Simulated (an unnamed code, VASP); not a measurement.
# Zn2InO: VASP beside the unnamed code

File INCAR:

```
PREC = Accurate
ENCUT = 600
EDIFF = 1E-6
ISMEAR = 0
SIGMA = 0.1
LREAL = F
LASPH = T
NELM = 100
ALGO = Normal
ISIF = 3
LWAVE = F
LCHARG = F
GGA = PE
IBRION = 2
NSW = 90
EDIFFG = -0.04
```

Contents of KPOINTS:

```
Automatic mesh
0
Gamma
  4 4 6
```

The input POSCAR:

```
Zn2InO
1.0
    4.3433002200      0.0000000000      0.0000000000
    0.0000000000      4.3433002200      0.0000000000
    0.0000000000      0.0000000000      3.2818150400
Zn In O
2 1 1
Direct
    0.0000000000      0.5000000000      0.5000000000
    0.5000000000      0.0000000000      0.5000000000
    0.0000000000      0.0000000000      0.0000000000
    0.5000000000      0.5000000000      0.5000000000
```

Input for the unnamed code:

```yaml
crystal:
  lattice:
    - [4.34330022, 0.0, 0.0]
    - [0.0, 4.34330022, 0.0]
    - [0.0, 0.0, 3.28181504]
  atoms:
    - { symbol: Zn, position: [0.0, 0.5, 0.5] }
    - { symbol: Zn, position: [0.5, 0.0, 0.5] }
    - { symbol: In, position: [0.0, 0.0, 0.0] }
    - { symbol: O, position: [0.5, 0.5, 0.5] }
basis:
  ecutwfc: 420
kpoints:
  mp_grid: { grid: [4, 4, 6] }
hamiltonian:
  xc: pbe
scf:
  occupations: { method: gaussian, width: 0.1 }
  lower_state_search: "off"
output:
  forces: true
  stress: true
  eigenvalues: true
relax:
  adjacent_minimum: "off"
  f_tol: 0.04
  max_steps: 70
  cell: { stress_tol: 0.4 }
```

Alike in both runs: task relaxation of cell and atoms; functional PBE; k mesh 4 × 4 × 6; occupations gaussian, width 0.1 eV; no spin polarisation.

```csv
,VASP,unnamed code
version,VASP 6.6.1,unnamed code
potentials or method,"VASP PAW PBE potentials, release 64 (Zn, In_d, O), cutoff 600 eV","scalar-relativistic, plane waves, PAW"
valence electrons in the cell,43,43
```

```tsv
	VASP	unnamed code	unnamed code less VASP
gap on the k mesh at the Fermi level, each at its own relaxed structure (eV)	none	none	-
relaxed volume (Å³/atom)	18.03	18.72	+0.699
relaxed cell length with the largest relative difference (Å)	4.190	4.511	+0.3208
```

A gap of «none» marks a metal or a gap that the smearing closes. One of these differences is far larger than is usual between the two programs; its cause wasn't traced.

The k mesh is coarse, so the values compare programs but aren't converged. Noted on VASP's run: the volume moved by over 15 %.

Cost of the runs:

|  | VASP | unnamed code |
| --- | --- | --- |
| wall time | not given | 27 s |
| run on | 1 core | 1 thread |
| processor | Intel Xeon Platinum 8488C (Sapphire Rapids) | Intel Xeon 6975P-C (Granite Rapids) |
| launch command | `mpirun -np 1 vasp_std > vasp.out` | `dft run input.yaml --threads 1 --pin off --max-ram 2560MiB --backend cpu --events-out ev --progress --plain --runs-dir out` |

Each run was timed once on a host shared with other jobs, which can slow it. The unnamed code's time covers its whole relaxation, of 15 steps. The unnamed code was a development build.
